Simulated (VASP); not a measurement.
# Ba2Al (I4/mcm) in VASP: notebook

Ba2Al is run at these levels: PBE; tasks: single point.

Everything below comes from runs of VASP 6.6.1. Logs are shortened: lines on timing, memory, paths and dates and some standing lists are left out, and cuts for length are marked.

### Step 1. The cell of the first run

Symmetry: I4/mcm, No. 140, tetragonal system. The conventional cell has a = 7.607 Å, b = 7.607 Å, c = 6.332 Å, α = 90.00°, β = 90.00°, γ = 90.00°. Ba (site symmetry m2m) has 4 Al at 3.25 Å and 11 Ba at 3.59 to 4.06 Å within 4.3 Å. Al (site symmetry 422) has 2 Al at 3.17 Å and 8 Ba at 3.25 Å within 4.2 Å.

### Step 2. Single point, PBE

Contents of INCAR:

```
SYSTEM = Ba2Al
PREC = Accurate
ENCUT = 520
EDIFF = 1E-6
ISMEAR = 0
SIGMA = 0.1
LREAL = .FALSE.
LASPH = .TRUE.
NELM = 60
ALGO = Fast
ISIF = 2
LWAVE = .FALSE.
LCHARG = .FALSE.
GGA = PE
NBANDS = 32
```

Contents of KPOINTS:

```
Automatic mesh
0
G
  4 4 4
  0 0 0
```

Contents of POSCAR:

```
Ba2Al
1.0
   -3.8034530439      3.8034530439      3.1659987151
    3.8034530439     -3.8034530439      3.1659987151
    3.8034530439      3.8034530439     -3.1659987151
Ba Al
4 2
Direct
    0.6670000000      0.1670000000      0.8340000000
    0.1670000000      0.3330000000      0.5000000000
    0.3330000000      0.8330000000      0.1660000000
    0.8330000000      0.6670000000      0.5000000000
    0.2500000000      0.2500000000      0.0000000000
    0.7500000000      0.7500000000      0.0000000000
```

Potentials or basis: VASP PAW PBE potentials, release 64 (Ba_sv, Al).

Command:

```
$ cat potpaw_PBE.64/Ba_sv/POTCAR potpaw_PBE.64/Al/POTCAR > POTCAR
$ mpirun -np 1 vasp_std > vasp.out
```

OUTCAR:

```text
SYSTEM = Ba2Al
   PREC = Accurate
   ENCUT = 520
   EDIFF = 1E-6
   ISMEAR = 0
   LREAL = .FALSE.
   LASPH = .TRUE.
   NELM = 60
   ISIF = 2
   GGA = PE

 ion  position               nearest neighbor table
   1  0.667  0.167  0.834-   5 3.25   6 3.25   5 3.25   6 3.25   3 3.59   3 3.63   3 3.63   2 4.01
                             4 4.01   4 4.01   2 4.01   2 4.06   4 4.06   4 4.06   2 4.06
   2  0.167  0.333  0.500-   6 3.25   5 3.25   5 3.25   6 3.25   4 3.59   4 3.63   4 3.63   3 4.01
                             1 4.01   3 4.01   1 4.01   1 4.06   3 4.06   3 4.06   1 4.06
   3  0.333  0.833  0.166-   5 3.25   6 3.25   5 3.25   6 3.25   1 3.59   1 3.63   1 3.63   2 4.01
                             4 4.01   4 4.01   2 4.01   4 4.06   2 4.06   4 4.06   2 4.06
   4  0.833  0.667  0.500-   5 3.25   6 3.25   6 3.25   5 3.25   2 3.59   2 3.63   2 3.63   1 4.01
                             1 4.01   3 4.01   3 4.01   1 4.06   3 4.06   1 4.06   3 4.06
   5  0.250  0.250  0.000-   6 3.17   6 3.17   1 3.25   2 3.25   3 3.25   4 3.25   2 3.25   4 3.25
                             1 3.25   3 3.25
   6  0.750  0.750  0.000-   5 3.17   5 3.17   1 3.25   3 3.25   4 3.25   3 3.25   4 3.25   1 3.25
                             2 3.25   2 3.25

  LATTYP: Found a body centered tetragonal cell.
 ALAT       =     7.6069060878
 C/A-ratio  =     0.8324011572

  Lattice vectors:

 A1 = (  -3.8034530439,   3.8034530439,   3.1659987151)
 A2 = (   3.8034530439,  -3.8034530439,   3.1659987151)
 A3 = (   3.8034530439,   3.8034530439,  -3.1659987151)

Analysis of symmetry for initial positions (statically):
=====================================================================
 Subroutine PRICEL returns:
 Original cell was already a primitive cell.

 Routine SETGRP: Setting up the symmetry group for a
 body centered tetragonal supercell.

 Subroutine GETGRP returns: Found 16 space group operations
 (whereof  8 operations were pure point group operations)
 out of a pool of 16 trial point group operations.

The static configuration has the point symmetry C_4h.
 The point group associated with its full space group is D_4h.

Analysis of symmetry for dynamics (positions and initial velocities):
=====================================================================
 Subroutine PRICEL returns:
 Original cell was already a primitive cell.

 Routine SETGRP: Setting up the symmetry group for a
 body centered tetragonal supercell.

 Subroutine GETGRP returns: Found 16 space group operations
 (whereof  8 operations were pure point group operations)
 out of a pool of 16 trial point group operations.

The dynamic configuration has the point symmetry C_4h.
 The point group associated with its full space group is D_4h.

 Subroutine INISYM returns: Found 16 space group operations
 (whereof  8 operations are pure point group operations),
 and found     1 'primitive' translations

----------------------------------------------------------------------------------------

                                     Primitive cell

  volume of cell :     183.2006

  direct lattice vectors                    reciprocal lattice vectors
    -3.803453044  3.803453044  3.165998715     0.000000000  0.131459491  0.157928049
     3.803453044 -3.803453044  3.165998715     0.131459491  0.000000000  0.157928049
     3.803453044  3.803453044 -3.165998715     0.131459491  0.131459491  0.000000000

  length of vectors
     6.241478829  6.241478829  6.241478829     0.205482034  0.205482034  0.185911795

  position of ions in fractional coordinates (direct lattice)
     0.667000000  0.167000000  0.834000000
     0.167000000  0.333000000  0.500000000
     0.333000000  0.833000000  0.166000000
     0.833000000  0.667000000  0.500000000
     0.250000000  0.250000000  0.000000000
     0.750000000  0.750000000  0.000000000

  ion indices of the primitive-cell ions
   primitive index   ion index
                 1           1
                 2           2
                 3           3
                 4           4
                 5           5
                 6           6

----------------------------------------------------------------------------------------

 KPOINTS: Automatic mesh

Automatic generation of k-mesh.
 Grid dimensions read from file:
 generate k-points for:    4    4    4

 Generating k-lattice:

  Cartesian coordinates                     Fractional coordinates (reciprocal lattice)
     0.000000000  0.032864873  0.039482012     0.250000000  0.000000000 -0.000000000
     0.032864873  0.000000000  0.039482012     0.000000000  0.250000000 -0.000000000
     0.032864873  0.032864873  0.000000000     0.000000000  0.000000000  0.250000000

  Length of vectors
     0.051370509  0.051370509  0.046477949

  Shift w.r.t. Gamma in fractional coordinates (k-lattice)
     0.000000000  0.000000000  0.000000000

 Subroutine IBZKPT returns following result:
 ===========================================

 Found     13 irreducible k-points:

 Following reciprocal coordinates:
            Coordinates               Weight
  0.000000  0.000000  0.000000      1.000000
  0.250000  0.000000  0.000000      8.000000
  0.500000  0.000000  0.000000      4.000000
  0.250000  0.250000  0.000000      8.000000
  0.500000  0.250000  0.000000     16.000000
 -0.250000  0.250000  0.000000      4.000000
  0.500000  0.500000  0.000000      2.000000
  0.250000  0.250000  0.250000      2.000000
 -0.250000  0.250000  0.250000      4.000000
  0.500000  0.500000  0.250000      4.000000
 -0.250000  0.500000  0.250000      8.000000
 -0.250000 -0.250000  0.250000      2.000000
  0.500000  0.500000  0.500000      1.000000
   k-points           NKPTS =     13   k-points in BZ     NKDIM =     13   number of bands    NBANDS=     32
   number of dos      NEDOS =    301   number of ions     NIONS =      6
   total plane-waves  NPLWV = 110592
   dimension x,y,z NGX =    48 NGY =   48 NGZ =   48
   dimension x,y,z NGXF=    96 NGYF=   96 NGZF=   96
   ions per type =               4   2
   NGX,Y,Z   is equivalent  to a cutoff of  12.79, 12.79, 12.79 a.u.
   NGXF,Y,Z  is equivalent  to a cutoff of  25.57, 25.57, 25.57 a.u.
 SYSTEM =  Ba2Al
   PREC   = accura    normal or accurate (medium, high low for compatibility)
   ISTART =      0    job   : 0-new  1-cont  2-samecut
   ICHARG =      2    charge: 1-file 2-atom 10-const
   ISPIN  =      1    spin polarized calculation?
   LNONCOLLINEAR =      F non collinear calculations
   LSORBIT =      F    spin-orbit coupling
   LASPH  =      T    aspherical Exc in radial PAW
   ENCUT  =  520.0 eV  38.22 Ry    6.18 a.u.  11.61 11.61 11.61*2*pi/ulx,y,z
   NELM   =     60;   NELMIN=  2; NELMDL= -5     # of ELM steps
   EDIFF  = 0.1E-05   stopping-criterion for ELM
   LREAL  =      F    real-space projection
   EDIFFG = 0.1E-04   stopping-criterion for IOM
   NSW    =      0    number of steps for IOM
   IBRION =     -1    ionic relax: 0-MD 1-quasi-New 2-CG
   NFREE  =      0    steps in history (QN), initial steepest desc. (CG)
   ISIF   =      2    stress and relaxation
   ISYM   =      2    0-nonsym 1-usesym 2-fastsym
   POTIM  = 0.5000    time-step for ionic-motion
   TEBEG  =    0.0;   TEEND  =   0.0 temperature during run
   PSTRESS=    0.0 pullay stress
   NELECT =      46.0000    total number of electrons
   NUPDOWN=      -1.0000    fix difference up-down
   EMIN   =  10.00;   EMAX   =-10.00  energy-range for DOS
   EFERMI =   0.00;   METHOD = LEGACY
   ISMEAR =     0;   SIGMA  =   0.10  broadening in eV -4-tet -1-fermi 0-gaus
   EFERMI_NEDOS =   21; number of points for ismear=-14 and -15
   IALGO  =     68    algorithm
   IMIX   =      4    mixing-type and parameters
     AMIX     =   0.40;   BMIX     =  1.00
     AMIX_MAG =   1.60;   BMIX_MAG =  1.00
  volume/ion in A,a.u.               =      30.53       206.05
  Fermi-wavevector in a.u.,A,eV,Ry     =   1.032805  1.951719 14.513157  1.066687
  Thomas-Fermi vector in A             =   2.167021
   LORBIT       =      0    0 simple, 1 ext, 2 COOP (PROOUT), +10 PAW based schemes
   GGA     = PE    functional components
   LHFCALC =     F    Hartree Fock is set to
   AEXX    =    0.0000 exact exchange contribution
   IVDW    =     0    specifies the selected vdW correction
   LEPSILON=     F    determine dielectric tensor
   LRPA    =     F    only Hartree local field effects (RPA)
 non-spin polarized calculation
 RMM-DIIS sequential band-by-band and
 Gauss-broadening in eV      SIGMA  =   0.10
  energy-cutoff  :      520.00
  volume of cell :      183.20
 maximum number of plane-waves:      4983
 NGX is ok and might be reduce to    48

 number of electron      46.0000001 magnetization

 Free energy of the ion-electron system (eV)
  ---------------------------------------------------
  ext. energy  EPLUGINS =         0.00000000
  ---------------------------------------------------
  free energy    TOTEN  =       -12.56414597 eV

  energy without entropy =      -12.52749207  energy(sigma->0) =      -12.54581902

 E-fermi :   4.5272     XC(G=0):  -9.4356

 val. band max:        4.5066675022   @ k =   0.5000   0.5000   0.5000
 cond. band min:       4.5690832015   @ k =   0.5000   0.5000   0.0000
 fundamental gap:      0.0624156993
 Fermi energy:         4.5271674988

 k-point     1 :       0.0000    0.0000    0.0000
  band No.  band energies     occupation
      1     -23.6746      2.00000
      2     -23.4616      2.00000
      3     -23.3210      2.00000
      4     -23.3210      2.00000
      5      -9.5887      2.00000
      6      -9.3426      2.00000
[... 24 lines left out ...]
     31       7.7212      0.00000
     32       7.9124      0.00000

 k-point     2 :       0.2500    0.0000    0.0000
  band No.  band energies     occupation
      1     -23.6198      2.00000
      2     -23.4578      2.00000
      3     -23.3577      2.00000
      4     -23.3474      2.00000
      5      -9.6895      2.00000
      6      -9.5788      2.00000
[... 24 lines left out ...]
     31       7.1985      0.00000
     32       7.9072      0.00000

 k-point     3 :       0.5000    0.0000    0.0000
  band No.  band energies     occupation
      1     -23.5007      2.00000
      2     -23.5007      2.00000
      3     -23.3930      2.00000
      4     -23.3930      2.00000
      5      -9.7227      2.00000
      6      -9.7227      2.00000
[... 24 lines left out ...]
     31       7.1968      0.00000
     32       7.1968      0.00000

 k-point     4 :       0.2500    0.2500    0.0000
  band No.  band energies     occupation
      1     -23.5248      2.00000
      2     -23.4684      2.00000
      3     -23.4020      2.00000
      4     -23.3923      2.00000
      5      -9.7926      2.00000
      6      -9.5255      2.00000
[... 24 lines left out ...]
     31       6.9545      0.00000
     32       7.9598      0.00000

 k-point     5 :       0.5000    0.2500    0.0000
  band No.  band energies     occupation
      1     -23.5631      2.00000
      2     -23.4636      2.00000
      3     -23.4086      2.00000
      4     -23.3503      2.00000
      5      -9.6980      2.00000
      6      -9.4835      2.00000
[... 199 lines left out ...]
     31       6.9768      0.00000
     32       7.1992      0.00000

 k-point    11 :      -0.2500    0.5000    0.2500
  band No.  band energies     occupation
      1     -23.5041      2.00000
      2     -23.4697      2.00000
      3     -23.4291      2.00000
      4     -23.3842      2.00000
      5      -9.7839      2.00000
      6      -9.6138      2.00000
[... 24 lines left out ...]
     31       7.0125      0.00000
     32       7.2375      0.00000

 k-point    12 :      -0.2500   -0.2500    0.2500
  band No.  band energies     occupation
      1     -23.5502      2.00000
      2     -23.4339      2.00000
      3     -23.4013      2.00000
      4     -23.4013      2.00000
      5      -9.8808      2.00000
      6      -9.3590      2.00000
[... 24 lines left out ...]
     31       6.9333      0.00000
     32       6.9338      0.00000

 k-point    13 :       0.5000    0.5000    0.5000
  band No.  band energies     occupation
      1     -23.4800      2.00000
      2     -23.4800      2.00000
      3     -23.4201      2.00000
      4     -23.4068      2.00000
      5      -9.8669      2.00000
      6      -9.6486      2.00000
[... 24 lines left out ...]
     31       6.3155      0.00000
     32       6.9676      0.00000

------------------------ aborting loop because EDIFF is reached ----------------------------------------

  FORCE on cell =-STRESS in cart. coord.  units (eV):
  Direction    XX          YY          ZZ          XY          YZ          ZX
  --------------------------------------------------------------------------------------
  -------------------------------------------------------------------------------------
  Total       13.6750094     13.6750094     11.4905509      0.0000000     -0.0000000      0.0000000
  in kB      119.5945458    119.5945458    100.4904030      0.0000000     -0.0000000      0.0000000
  external PRESSURE =     113.2264982 kB  Pullay stress =       0.0000000 kB

 VOLUME and BASIS-vectors are now :
 -----------------------------------------------------------------------------
  energy-cutoff  :      520.00
  volume of cell :      183.20
      direct lattice vectors                 reciprocal lattice vectors
    -3.803453044  3.803453044  3.165998715     0.000000000  0.131459491  0.157928049
     3.803453044 -3.803453044  3.165998715     0.131459491  0.000000000  0.157928049
     3.803453044  3.803453044 -3.165998715     0.131459491  0.131459491  0.000000000

 POSITION                                       TOTAL-FORCE (eV/Angst)
 -----------------------------------------------------------------------------------
      1.27035      5.07381      0.00000        -0.220435     -0.220435     -0.000000
      2.53310      1.27035      0.00000         0.220435     -0.220435      0.000000
      2.53310     -1.27035      3.16600         0.220435      0.220435      0.000000
      1.27035      2.53310      3.16600        -0.220435      0.220435      0.000000
      0.00000      0.00000      1.58300        -0.000000      0.000000      0.000000
      0.00000      0.00000      4.74900        -0.000000      0.000000      0.000000
 -----------------------------------------------------------------------------------
    total drift:                               -0.000000      0.000000      0.000000

  FREE ENERGIE OF THE ION-ELECTRON SYSTEM (eV)
  ---------------------------------------------------
  free  energy   TOTEN  =       -12.5641459722 eV

  energy  without entropy=      -12.5274920714  energy(sigma->0) =      -12.54581902
```

Run time: 2.1 min. Hardware: 1 thread of Intel Xeon Platinum 8259CL at 2.50GHz (Skylake/Cascade Lake), shared host; peak memory 0.35 GiB.

Results:

```
Free energy            : -12.5641 eV
Pressure               : 11.3 GPa
Largest force          : 0.312 eV/Å
Band gap on the k mesh : zero (bands 23 and 24 overlap by 0.52 eV)
```

Forces on the atoms (eV/Å):
```
Ba  -0.220 -0.220  0.000
Ba   0.220 -0.220  0.000
Ba   0.220  0.220  0.000
Ba  -0.220  0.220  0.000
Al   0.000  0.000  0.000
Al   0.000  0.000  0.000
```

Stress tensor (GPa, compression positive):
```
11.96  0.00  0.00
 0.00 11.96  0.00
 0.00  0.00 10.05
```

Caveat: the cell stands under pressure; spin-orbit coupling is left out, which moves the levels of the heavy elements.

### Step 3. Single point, PBE

This run uses another cell than the first one, of 45.30 Å³/atom.

Contents of INCAR:

```
  PREC = Accurate
  ENCUT = 520
  EDIFF = 1E-6
  ISMEAR = 0
  SIGMA = 0.1
  LREAL = F
  LASPH = T
  NELM = 100
  ALGO = Normal
  ISIF = 2
  LWAVE = F
  LCHARG = F
  GGA = PE
  NBANDS = 32
```

Contents of KPOINTS:

```
Automatic mesh
0
Gamma
  4 4 4
```

Contents of POSCAR:

```
Ba2Al
1.0
   -4.1850899214      4.1850899214      3.8798096518
    4.1850899214     -4.1850899214      3.8798096518
    4.1850899214      4.1850899214     -3.8798096518
Ba Al
4 2
Direct
    0.6987712553      0.1987712553      0.8975425106
    0.1987712553      0.3012287447      0.5000000000
    0.3012287447      0.8012287447      0.1024574894
    0.8012287447      0.6987712553      0.5000000000
    0.2500000000      0.2500000000      0.0000000000
    0.7500000000      0.7500000000      0.0000000000
```

Potentials or basis: VASP PAW PBE potentials, release 64 (Ba_sv, Al).

Command:

```
$ cat potpaw_PBE.64/Ba_sv/POTCAR potpaw_PBE.64/Al/POTCAR > POTCAR
$ mpirun -np 1 vasp_std > vasp.out
```

Wall time 2.2 min (1 thread of Intel Xeon Platinum 8259CL at 2.50GHz (Skylake/Cascade Lake), shared host); peak memory 0.44 GiB.

The run converged. Its results:

```yaml
Free_energy: -15.1935 eV
Pressure: 0.3 GPa
Largest_force: 0.020 eV/Å
Band_gap_on_the_k_mesh: zero (bands 23 and 24 overlap by 0.17 eV)
```

Forces in eV/Å, atoms in the order of the input:
```
Ba  -0.014 -0.014  0.000
Ba   0.014 -0.014  0.000
Ba   0.014  0.014  0.000
Ba  -0.014  0.014  0.000
Al   0.000  0.000  0.000
Al   0.000  0.000  0.000
```

Stress tensor (GPa, compression positive):
```
0.23 0.00 0.00
0.00 0.23 0.00
0.00 0.00 0.45
```

Levels at points of the mesh, in eV from the Fermi level:
```tsv
k point	band 21	band 22	band 23	band 24	band 25	band 26
(0.00, 0.00, 0.00)	-0.38	0.06	0.06	0.51	0.51	0.70
(0.50, 0.00, 0.00)	-0.57	-0.57	0.02	0.02	0.51	0.51
(0.50, 0.50, 0.00)	-0.60	-0.16	0.16	0.19	0.26	0.68
(0.50, 0.50, 0.50)	-1.64	-0.82	-0.82	0.07	0.34	1.46
```

Caveat: spin-orbit coupling is left out, which moves the levels of the heavy elements.

The gap in the log of VASP goes by the Fermi energy; the results here count the filled bands.